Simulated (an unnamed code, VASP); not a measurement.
## Ga4TeO in VASP and in the unnamed code

```
Ga Te O
1.0
     4.76027    0.00000    0.00000
     0.00000    4.76027    0.00000
     0.00000    0.00000    6.62654
Ga Te O
4 1 1
Direct
  0.00000 0.00000 0.69058
  0.00000 0.00000 0.30942
  0.50000 0.00000 0.00000
  0.00000 0.50000 0.00000
  0.50000 0.50000 0.50000
  0.00000 0.00000 0.00000
```

Change from the starting cell: species swapped into the AlTlF4 type (P4/mmm, No. 123).

Alike in both runs: functional PBE; k mesh 8 × 8 × 6; occupations gaussian, width 0.1 eV; no spin polarisation.

The unnamed code relaxed the structure, and its values are those at the end. VASP's run is a single point on that final structure, the one shown.

|  | VASP | unnamed code |
| --- | --- | --- |
| version | VASP 6.6.1 | unnamed code |
| potentials or method | VASP PAW PBE potentials, release 64 (Ga_d, Te, O) | scalar-relativistic, plane waves, PAW |
| plane-wave cutoff (eV) | 520 | 420 |
| valence electrons in the cell | 64 | 74 |

The unnamed code gave:

| Item | Value |
| --- | --- |
| gap on the k mesh at the Fermi level (eV) | none |
| pressure (GPa) | 0.0 |
| rms of the force components (eV/Å) | 0.002 |

Problem. Estimate VASP's values.

Solution. gap on the k mesh at the Fermi level (eV): none; pressure (GPa): 0.1; rms of the force components (eV/Å): 0.016.

A gap of «none» marks a metal or a gap that the smearing closes. VASP's potentials hold 64 valence electrons a cell and the unnamed code's 74, so a difference there can come from the potentials and not from the codes.

Neither program's run includes spin-orbit coupling.

Cost of the runs:

|  | VASP | unnamed code |
| --- | --- | --- |
| wall time | not given | 7.6 min |
| run on | 1 core | 1 thread |
| processor | virtual AMD Turin | Arm Neoverse V1 |
| launch command | `mpirun -np 1 vasp_std > vasp.out` | `dft run input.yaml --threads 1 --pin off --max-ram 2560MiB --backend cpu --events-out ev --progress --plain --runs-dir out` |

Each time is that of a single run on a shared host, so it is rough. The unnamed code's time covers its whole relaxation, of 13 steps. The unnamed code was a development build.
